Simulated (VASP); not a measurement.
# Al3Cu2 (P-3m1) in VASP: a series of runs

Al3Cu2 is run at these levels: r2SCAN; tasks: single point.

Everything below comes from runs of VASP 6.6.1. Logs are shortened: lines on timing, memory, paths and dates and some standing lists are left out, and cuts for length are marked.

**1. The cell of the first run**

The structure is trigonal, space group P-3m1 (No. 164). Conventional cell: a = 4.092 Å, b = 4.092 Å, c = 4.993 Å, α = 90.00°, β = 90.00°, γ = 120.00°. Within 3.3 Å of Al (site symmetry -3m) lie 6 Cu at 2.49 Å and 6 Al at 2.94 Å. Al (site symmetry 3m) has 5 Cu at 2.44 to 2.55 Å and 6 Al at 2.80 to 2.94 Å within 3.2 Å. Within 3.2 Å of Cu (site symmetry 3m) lie 8 Al at 2.44 to 2.55 Å and 3 Cu at 2.85 Å.

**2. Single point, r2SCAN**

Contents of POSCAR:

```
Al3Cu2
1.0
    4.0919516368      0.0000000000      0.0000000000
   -2.0459758184      3.5437340685      0.0000000000
    0.0000000000      0.0000000000      4.9927787000
Al Cu
3 2
Direct
    0.0000000000      0.0000000000      0.0000000000
    0.3333333333      0.6666666667      0.3499253500
    0.6666666667      0.3333333333      0.6500746500
    0.3333333333      0.6666666667      0.8395121300
    0.6666666667      0.3333333333      0.1604878700
```

Contents of INCAR.step1:

```
PREC = Accurate
ENCUT = 520
ISMEAR = 0
SIGMA = 0.1
LREAL = False
LASPH = True
NELM = 60
NBANDS = 24
GGA = PE
ALGO = Normal
EDIFF = 1E-4
LWAVE = True
LCHARG = False
```

Contents of INCAR.step2:

```
PREC = Accurate
ENCUT = 520
EDIFF = 1E-7
ISMEAR = 0
SIGMA = 0.1
LREAL = False
LASPH = True
NELM = 60
ALGO = Normal
ISIF = 2
LWAVE = False
LCHARG = False
METAGGA = R2SCAN
LMIXTAU = True
NBANDS = 24
ISTART = 1
```

Contents of KPOINTS:

```
Automatic mesh
0
Gamma
  6 6 4
```

Potentials or basis: VASP PAW PBE potentials, release 64 (Al, Cu).

Launch:

```sh
$ cat potpaw_PBE.64/Al/POTCAR potpaw_PBE.64/Cu/POTCAR > POTCAR
$ cp INCAR.step1 INCAR
$ mpirun -np 1 vasp_std > vasp.out
$ cp INCAR.step2 INCAR
$ mpirun -np 1 vasp_std > vasp.out
```

OUTCAR:

```text
PREC = Accurate
   ENCUT = 520
   EDIFF = 1E-7
   ISMEAR = 0
   LREAL = False
   LASPH = True
   NELM = 60
   ISIF = 2
   METAGGA = R2SCAN
   ISTART = 1

 ion  position               nearest neighbor table
   1  0.000  0.000  0.000-   4 2.49   5 2.49   4 2.49   5 2.49   5 2.49   4 2.49   2 2.94   3 2.94
                             2 2.94   3 2.94   2 2.94   3 2.94
   2  0.333  0.667  0.350-   4 2.44   5 2.54   5 2.54   5 2.54   4 2.55   3 2.80   3 2.80   3 2.80
                             1 2.94   1 2.94   1 2.94
   3  0.667  0.333  0.650-   5 2.44   4 2.54   4 2.54   4 2.54   5 2.55   2 2.80   2 2.80   2 2.80
                             1 2.94   1 2.94   1 2.94
   4  0.333  0.667  0.840-   2 2.44   1 2.49   1 2.49   1 2.49   3 2.54   3 2.54   3 2.54   2 2.55

   5  0.667  0.333  0.160-   3 2.44   1 2.49   1 2.49   1 2.49   2 2.54   2 2.54   2 2.54   3 2.55

  LATTYP: Found a hexagonal cell.
 ALAT       =     4.0919516368
 C/A-ratio  =     1.2201460680

  Lattice vectors:

 A1 = (   4.0919516368,   0.0000000000,   0.0000000000)
 A2 = (  -2.0459758184,   3.5437340685,   0.0000000000)
 A3 = (   0.0000000000,   0.0000000000,   4.9927787000)

Analysis of symmetry for initial positions (statically):
=====================================================================
 Subroutine PRICEL returns:
 Original cell was already a primitive cell.

 Routine SETGRP: Setting up the symmetry group for a
 hexagonal supercell.

 Subroutine GETGRP returns: Found 12 space group operations
 (whereof 12 operations were pure point group operations)
 out of a pool of 24 trial point group operations.

The static configuration has the point symmetry D_3d.

Analysis of symmetry for dynamics (positions and initial velocities):
=====================================================================
 Subroutine PRICEL returns:
 Original cell was already a primitive cell.

 Routine SETGRP: Setting up the symmetry group for a
 hexagonal supercell.

 Subroutine GETGRP returns: Found 12 space group operations
 (whereof 12 operations were pure point group operations)
 out of a pool of 24 trial point group operations.

The dynamic configuration has the point symmetry D_3d.

 Subroutine INISYM returns: Found 12 space group operations
 (whereof 12 operations are pure point group operations),
 and found     1 'primitive' translations

----------------------------------------------------------------------------------------

                                     Primitive cell

  volume of cell :      72.3992

  direct lattice vectors                    reciprocal lattice vectors
     4.091951637  0.000000000  0.000000000     0.244382165  0.141094109  0.000000000
    -2.045975818  3.543734069  0.000000000     0.000000000  0.282188217  0.000000000
     0.000000000  0.000000000  4.992778700     0.000000000  0.000000000  0.200289270

  length of vectors
     4.091951637  4.091951637  4.992778700     0.282188217  0.282188217  0.200289270

  position of ions in fractional coordinates (direct lattice)
     0.000000000  0.000000000  0.000000000
     0.333333333  0.666666667  0.349925350
     0.666666667  0.333333333  0.650074650
     0.333333333  0.666666667  0.839512130
     0.666666667  0.333333333  0.160487870

  ion indices of the primitive-cell ions
   primitive index   ion index
                 1           1
                 2           2
                 3           3
                 4           4
                 5           5

----------------------------------------------------------------------------------------

 KPOINTS: Automatic mesh

Automatic generation of k-mesh.
 Grid dimensions read from file:
 generate k-points for:    6    6    4

 Generating k-lattice:

  Cartesian coordinates                     Fractional coordinates (reciprocal lattice)
     0.040730361  0.023515685  0.000000000     0.166666667  0.000000000  0.000000000
     0.000000000  0.047031370  0.000000000     0.000000000  0.166666667  0.000000000
     0.000000000  0.000000000  0.050072317     0.000000000  0.000000000  0.250000000

  Length of vectors
     0.047031370  0.047031370  0.050072317

  Shift w.r.t. Gamma in fractional coordinates (k-lattice)
     0.000000000  0.000000000  0.000000000

 Subroutine IBZKPT returns following result:
 ===========================================

 Found     24 irreducible k-points:

 Following reciprocal coordinates:
            Coordinates               Weight
  0.000000  0.000000  0.000000      1.000000
  0.166667  0.000000  0.000000      6.000000
  0.333333  0.000000  0.000000      6.000000
  0.500000  0.000000  0.000000      3.000000
  0.166667  0.166667  0.000000      6.000000
  0.333333  0.166667  0.000000     12.000000
[... 16 lines left out ...]
  0.333333  0.166667  0.500000     12.000000
  0.333333  0.333333  0.500000      2.000000
   k-points           NKPTS =     24   k-points in BZ     NKDIM =     24   number of bands    NBANDS=     24
[... 30 lines left out ...]
   EMIN   =  10.00;   EMAX   =-10.00  energy-range for DOS
   EFERMI =   0.00;   METHOD = LEGACY
   ISMEAR =     0;   SIGMA  =   0.10  broadening in eV -4-tet -1-fermi 0-gaus
   EFERMI_NEDOS =   21; number of points for ismear=-14 and -15
   IALGO  =     38    algorithm
   IMIX   =      4    mixing-type and parameters
     AMIX     =   0.40;   BMIX     =  1.00
     AMIX_MAG =   1.60;   BMIX_MAG =  1.00
  volume/ion in A,a.u.               =      14.48        97.71
  Fermi-wavevector in a.u.,A,eV,Ry     =   1.233912  2.331755 20.715388  1.522538
  Thomas-Fermi vector in A             =   2.368623
   LORBIT       =      0    0 simple, 1 ext, 2 COOP (PROOUT), +10 PAW based schemes
   METAGGA = R2SCAN    functional components
   LHFCALC =     F    Hartree Fock is set to
   AEXX    =    0.0000 exact exchange contribution
   IVDW    =     0    specifies the selected vdW correction
   LEPSILON=     F    determine dielectric tensor
   LRPA    =     F    only Hartree local field effects (RPA)
 non-spin polarized calculation
 Gauss-broadening in eV      SIGMA  =   0.10
  energy-cutoff  :      520.00
  volume of cell :       72.40
 maximum number of plane-waves:      2010
   NGX = 15   NGY = 15   NGZ = 19

 number of electron      30.9999996 magnetization

 Free energy of the ion-electron system (eV)
  ---------------------------------------------------
  ext. energy  EPLUGINS =         0.00000000
  ---------------------------------------------------
  free energy    TOTEN  =       -42.79907814 eV

  energy without entropy =      -42.78968895  energy(sigma->0) =      -42.79438355

 E-fermi :   8.3266     XC(G=0): -11.7644

 val. band max:        8.3029766574   @ k =   0.0000   0.3333   0.2500
 cond. band min:       8.3268811763   @ k =   0.1667   0.1667   0.2500
 fundamental gap:      0.0239045189
 Fermi energy:         8.3266262563

 k-point     1 :       0.0000    0.0000    0.0000
  band No.  band energies     occupation
      1      -3.5117      2.00000
      2       1.6113      2.00000
      3       2.1790      2.00000
      4       2.7793      2.00000
      5       2.7794      2.00000
      6       3.1428      2.00000
[... 16 lines left out ...]
     23      14.5228      0.00000
     24      14.5228      0.00000

 k-point     2 :       0.1667    0.0000    0.0000
  band No.  band energies     occupation
      1      -3.1637      2.00000
      2       1.7851      2.00000
      3       2.1560      2.00000
      4       2.8197      2.00000
      5       2.8827      2.00000
      6       3.0755      2.00000
[... 16 lines left out ...]
     23      13.9199      0.00000
     24      14.4146      0.00000

 k-point     3 :       0.3333    0.0000    0.0000
  band No.  band energies     occupation
      1      -2.1426      2.00000
      2       1.4174      2.00000
      3       2.0286      2.00000
      4       2.7362      2.00000
      5       3.1123      2.00000
      6       3.1333      2.00000
[... 16 lines left out ...]
     23      14.6841      0.00000
     24      15.6924      0.00000
[... 514 lines left out ...]
 k-point    23 :       0.3333    0.1667    0.5000
  band No.  band energies     occupation
      1      -0.0810      2.00000
      2       0.6976      2.00000
      3       1.5134      2.00000
      4       2.1637      2.00000
      5       2.5893      2.00000
      6       3.0411      2.00000
[... 16 lines left out ...]
     23      15.7282      0.00000
     24      15.9749      0.00000

 k-point    24 :       0.3333    0.3333    0.5000
  band No.  band energies     occupation
      1       1.2359      2.00000
      2       1.3516      2.00000
      3       1.3516      2.00000
      4       1.7516      2.00000
      5       1.7516      2.00000
      6       2.6152      2.00000
[... 16 lines left out ...]
     23      15.5806      0.00000
     24      15.5807      0.00000

------------------------ aborting loop because EDIFF is reached ----------------------------------------

  FORCE on cell =-STRESS in cart. coord.  units (eV):
  Direction    XX          YY          ZZ          XY          YZ          ZX
  --------------------------------------------------------------------------------------
  -------------------------------------------------------------------------------------
  Total       -0.0274367     -0.0274367      0.4767723      0.0000000      0.0000000      0.0000000
  in kB       -0.6071672     -0.6071672     10.5508552      0.0000000      0.0000000      0.0000000
  external PRESSURE =       3.1121736 kB  Pullay stress =       0.0000000 kB

 VOLUME and BASIS-vectors are now :
 -----------------------------------------------------------------------------
  energy-cutoff  :      520.00
  volume of cell :       72.40
      direct lattice vectors                 reciprocal lattice vectors
     4.091951637  0.000000000  0.000000000     0.244382165  0.141094109  0.000000000
    -2.045975818  3.543734069  0.000000000     0.000000000  0.282188217  0.000000000
     0.000000000  0.000000000  4.992778700     0.000000000  0.000000000  0.200289270

 POSITION                                       TOTAL-FORCE (eV/Angst)
 -----------------------------------------------------------------------------------
      0.00000      0.00000      0.00000         0.000000      0.000000      0.000000
     -0.00000      2.36249      1.74710        -0.000000      0.000000     -0.043816
      2.04598      1.18124      3.24568         0.000000     -0.000000      0.043816
     -0.00000      2.36249      4.19150         0.000000     -0.000000      0.022053
      2.04598      1.18124      0.80128        -0.000000      0.000000     -0.022053
 -----------------------------------------------------------------------------------
    total drift:                               -0.000000      0.000000      0.000000

  FREE ENERGIE OF THE ION-ELECTRON SYSTEM (eV)
  ---------------------------------------------------
  free  energy   TOTEN  =       -42.7990781420 eV

  energy  without entropy=      -42.7896889520  energy(sigma->0) =      -42.79438355
```

Run time: 1.9 min. Hardware: 1 thread of AMD EPYC 9R45 (Zen 5), shared host; peak memory 0.18 GiB.

Results:

- Free energy: -42.7991 eV
- Pressure: 0.3 GPa
- Largest force: 0.044 eV/Å
- Band gap on the k mesh: zero (an odd number of electrons rules out a gap without spin polarisation)

Forces on the atoms (eV/Å):
```
Al   0.000  0.000  0.000
Al   0.000  0.000 -0.044
Al   0.000  0.000  0.044
Cu   0.000  0.000  0.022
Cu   0.000  0.000 -0.022
```

Levels at points of the mesh, in eV from the Fermi level:
| k point | band 12 | band 13 | band 14 | band 15 | band 16 | band 17 | band 18 | band 19 |
| --- | --- | --- | --- | --- | --- | --- | --- | --- |
| (0.00, 0.00, 0.00) | -3.79 | -3.78 | -0.20 | -0.20 | 1.42 | 1.42 | 2.94 | 3.44 |
| (0.50, 0.00, 0.00) | -4.25 | -3.24 | -3.19 | -2.71 | -0.77 | 0.09 | 0.55 | 3.15 |
| (0.00, 0.00, 0.50) | -4.34 | 1.26 | 1.26 | 1.39 | 1.39 | 1.86 | 2.56 | 2.56 |
| (0.50, 0.00, 0.50) | -4.36 | -4.28 | -3.66 | -1.87 | -0.19 | 0.93 | 1.15 | 5.50 |

Caveat: the PAW data sets were made with another functional, which shifts forces and pressure a little.

**3. Single point, r2SCAN**

POSCAR is that of step 2.

Contents of INCAR.step1:

```
PREC     = Accurate       # precision mode
ENCUT    = 520            # plane-wave cutoff, eV
ISMEAR   = 0              # smearing method
SIGMA    = 0.2            # smearing width, eV
LREAL    = F              # projectors in reciprocal space
LASPH    = T              # aspherical terms in the spheres
NELM     = 100            # most SCF steps
NBANDS   = 24             # bands
GGA      = PE             # functional
ALGO     = Normal         # electronic algorithm
EDIFF    = 1E-4           # SCF threshold, eV
LWAVE    = T              # write WAVECAR
LCHARG   = F              # write CHGCAR
```

Contents of INCAR.step2:

```
PREC     = Accurate       # precision mode
ENCUT    = 520            # plane-wave cutoff, eV
EDIFF    = 1E-7           # SCF threshold, eV
ISMEAR   = 0              # smearing method
SIGMA    = 0.2            # smearing width, eV
LREAL    = F              # projectors in reciprocal space
LASPH    = T              # aspherical terms in the spheres
NELM     = 100            # most SCF steps
ALGO     = Normal         # electronic algorithm
ISIF     = 2              # what is computed and relaxed
LWAVE    = F              # write WAVECAR
LCHARG   = F              # write CHGCAR
METAGGA  = R2SCAN         # meta-GGA
LMIXTAU  = T            
NBANDS   = 24             # bands
ISTART   = 1
```

Contents of KPOINTS:

```
regular mesh
0
Gamma
  6 6 4
```

Potentials or basis: VASP PAW PBE potentials, release 64 (Al, Cu).

Launch:

```sh
$ cat potpaw_PBE.64/Al/POTCAR potpaw_PBE.64/Cu/POTCAR > POTCAR
$ cp INCAR.step1 INCAR
$ mpirun -np 1 vasp_std > vasp.out
$ cp INCAR.step2 INCAR
$ mpirun -np 1 vasp_std > vasp.out
```

Run time: 2 min. Hardware: 1 thread of AMD EPYC 9R45 (Zen 5), shared host; peak memory 0.18 GiB.

The run converged. Its results:

* Free energy: -42.8111 eV
* Pressure: 0.4 GPa
* Largest force: 0.022 eV/Å
* Band gap on the k mesh: zero (an odd number of electrons rules out a gap without spin polarisation)

Forces in eV/Å, atoms in the order of the input:
```
Al   0.000  0.000  0.000
Al   0.000  0.000 -0.022
Al   0.000  0.000  0.022
Cu   0.000  0.000  0.018
Cu   0.000  0.000 -0.018
```

Stress tensor (GPa, compression positive):
```
0.08 0.00 0.00
0.00 0.08 0.00
0.00 0.00 1.04
```

Levels at points of the mesh, in eV from the Fermi level:
```csv
k point,band 11,band 12,band 13,band 14,band 15,band 16,band 17,band 18,band 19,band 20
"(0.00, 0.00, 0.00)",-4.29,-3.79,-3.77,-0.19,-0.19,1.42,1.42,2.94,3.44,5.74
"(0.50, 0.00, 0.00)",-4.42,-4.24,-3.23,-3.18,-2.71,-0.77,0.09,0.55,3.16,4.05
"(0.00, 0.00, 0.50)",-4.33,-4.33,1.27,1.27,1.39,1.39,1.87,2.57,2.57,2.59
"(0.50, 0.00, 0.50)",-4.44,-4.36,-4.27,-3.65,-1.87,-0.18,0.93,1.15,5.51,5.81
```

Caveat: the PAW data sets were made with another functional, which shifts forces and pressure a little.

**4. Single point, r2SCAN**

POSCAR is that of step 3.

Contents of INCAR.step1:

```
SYSTEM = Al3Cu2
ALGO = Normal
EDIFF = 1E-4
ENCUT = 520
GGA = PE
ISMEAR = 0
LASPH = .True.
LCHARG = .False.
LREAL = .False.
LWAVE = .True.
NBANDS = 24
NELM = 80
PREC = Accurate
SIGMA = 0.4
```

Contents of INCAR.step2:

```
SYSTEM = Al3Cu2
ALGO = Normal
EDIFF = 1E-7
ENCUT = 520
ISIF = 2
ISMEAR = 0
ISTART = 1
LASPH = .True.
LCHARG = .False.
LMIXTAU = .True.
LREAL = .False.
LWAVE = .False.
METAGGA = R2SCAN
NBANDS = 24
NELM = 80
PREC = Accurate
SIGMA = 0.4
```

Contents of KPOINTS:

```
k-points
0
Gamma
  6 6 4
  0 0 0
```

Launch:

```sh
$ cat potpaw_PBE.64/Al/POTCAR potpaw_PBE.64/Cu/POTCAR > POTCAR
$ cp INCAR.step1 INCAR
$ mpirun -np 1 vasp_std > vasp.out
$ cp INCAR.step2 INCAR
$ mpirun -np 1 vasp_std > vasp.out
```

It took 2 min on 1 thread of AMD EPYC 9R45 (Zen 5), shared host; peak memory 0.18 GiB.

The run converged. Its results:

```yaml
Free_energy: -42.8495 eV
Pressure: 0.6 GPa
Largest_force: 0.026 eV/Å
Band_gap_on_the_k_mesh: zero (an odd number of electrons rules out a gap without spin polarisation)
```

Forces on the atoms (eV/Å):
```
Al   0.000  0.000  0.000
Al   0.000  0.000  0.000
Al   0.000  0.000  0.000
Cu   0.000  0.000  0.026
Cu   0.000  0.000 -0.026
```

Stress tensor (GPa, compression positive):
```
0.37 0.00 0.00
0.00 0.37 0.00
0.00 0.00 0.90
```

Levels at points of the mesh, in eV from the Fermi level:
| k point | band 11 | band 12 | band 13 | band 14 | band 15 | band 16 | band 17 | band 18 | band 19 | band 20 |
| --- | --- | --- | --- | --- | --- | --- | --- | --- | --- | --- |
| (0.00, 0.00, 0.00) | -4.28 | -3.78 | -3.77 | -0.19 | -0.19 | 1.42 | 1.42 | 2.95 | 3.44 | 5.74 |
| (0.50, 0.00, 0.00) | -4.42 | -4.24 | -3.23 | -3.18 | -2.70 | -0.76 | 0.10 | 0.56 | 3.16 | 4.05 |
| (0.00, 0.00, 0.50) | -4.33 | -4.33 | 1.27 | 1.27 | 1.39 | 1.39 | 1.87 | 2.57 | 2.57 | 2.60 |
| (0.50, 0.00, 0.50) | -4.44 | -4.35 | -4.27 | -3.65 | -1.87 | -0.18 | 0.94 | 1.15 | 5.51 | 5.81 |

Caveat: so wide a smearing shifts energies and pressures; the PAW data sets were made with another functional, which shifts forces and pressure a little.

**5. Single point, r2SCAN**

POSCAR is that of step 4.

Contents of INCAR.step1:

```
SYSTEM = Al3Cu2
PREC = Accurate ; ENCUT = 520
ISMEAR = 0 ; SIGMA = 0.1
LREAL = .False. ; LASPH = .True.
NELM = 100 ; NBANDS = 24
GGA = PE ; ALGO = Normal
EDIFF = 1E-4 ; LWAVE = .True.
LCHARG = .False.
```

Contents of INCAR.step2:

```
SYSTEM = Al3Cu2
PREC = Accurate ; ENCUT = 520
EDIFF = 1E-6 ; ISMEAR = 0
SIGMA = 0.1 ; LREAL = .False.
LASPH = .True. ; NELM = 100
ALGO = Normal ; ISIF = 2
LWAVE = .False. ; LCHARG = .False.
METAGGA = R2SCAN ; LMIXTAU = .True.
NBANDS = 24 ; ISTART = 1
```

Contents of KPOINTS:

```
regular mesh
0
Gamma
  6 6 6
  0 0 0
```

Launch:

```sh
$ cat potpaw_PBE.64/Al/POTCAR potpaw_PBE.64/Cu/POTCAR > POTCAR
$ cp INCAR.step1 INCAR
$ mpirun -np 1 vasp_std > vasp.out
$ cp INCAR.step2 INCAR
$ mpirun -np 1 vasp_std > vasp.out
```

Wall time 2.3 min (1 thread of AMD EPYC 9R45 (Zen 5), shared host); peak memory 0.19 GiB.

The run converged. Its results:

- Free energy: -42.8100 eV
- Pressure: 0.2 GPa
- Largest force: 0.028 eV/Å
- Band gap on the k mesh: zero (an odd number of electrons rules out a gap without spin polarisation)

Forces on the atoms (eV/Å):
```
Al   0.000  0.000  0.000
Al   0.000  0.000 -0.028
Al   0.000  0.000  0.028
Cu   0.000  0.000  0.024
Cu   0.000  0.000 -0.024
```

Levels at points of the mesh, in eV from the Fermi level:
| k point | band 11 | band 12 | band 13 | band 14 | band 15 | band 16 | band 17 | band 18 | band 19 | band 20 |
| --- | --- | --- | --- | --- | --- | --- | --- | --- | --- | --- |
| (0.00, 0.00, 0.00) | -4.29 | -3.79 | -3.78 | -0.20 | -0.20 | 1.42 | 1.42 | 2.94 | 3.44 | 5.73 |
| (0.50, 0.00, 0.00) | -4.42 | -4.25 | -3.24 | -3.18 | -2.71 | -0.77 | 0.09 | 0.55 | 3.15 | 4.04 |
| (0.00, 0.00, 0.50) | -4.34 | -4.34 | 1.26 | 1.26 | 1.39 | 1.39 | 1.87 | 2.57 | 2.57 | 2.59 |
| (0.50, 0.00, 0.50) | -4.45 | -4.36 | -4.27 | -3.66 | -1.87 | -0.19 | 0.93 | 1.15 | 5.50 | 5.80 |

Caveat: the PAW data sets were made with another functional, which shifts forces and pressure a little.

**6. Overview**

| k mesh | smearing | gap on the mesh (eV) | pressure (GPa) | largest force (eV/Å) |
| --- | --- | --- | --- | --- |
| 6 × 6 × 4 | gaussian 0.1 eV | none | 0.3 | 0.04 |
| 6 × 6 × 4 | gaussian 0.2 eV | none | 0.4 | 0.02 |
| 6 × 6 × 4 | gaussian 0.4 eV | none | 0.6 | 0.03 |
| 6 × 6 × 6 | gaussian 0.1 eV | none | 0.2 | 0.03 |

Alike in all rows: task single point; level r2SCAN; potentials or basis VASP PAW PBE potentials, release 64 (Al, Cu); no spin polarisation; cell as given; cutoff (eV) 520.

Caveats: the PAW data sets were made with another functional, which shifts forces and pressure a little; so wide a smearing shifts energies and pressures (at least some runs).

Absolute energies hang on the potentials; compare differences alone.

The gap in the log of VASP goes by the Fermi energy; the results here count the filled bands.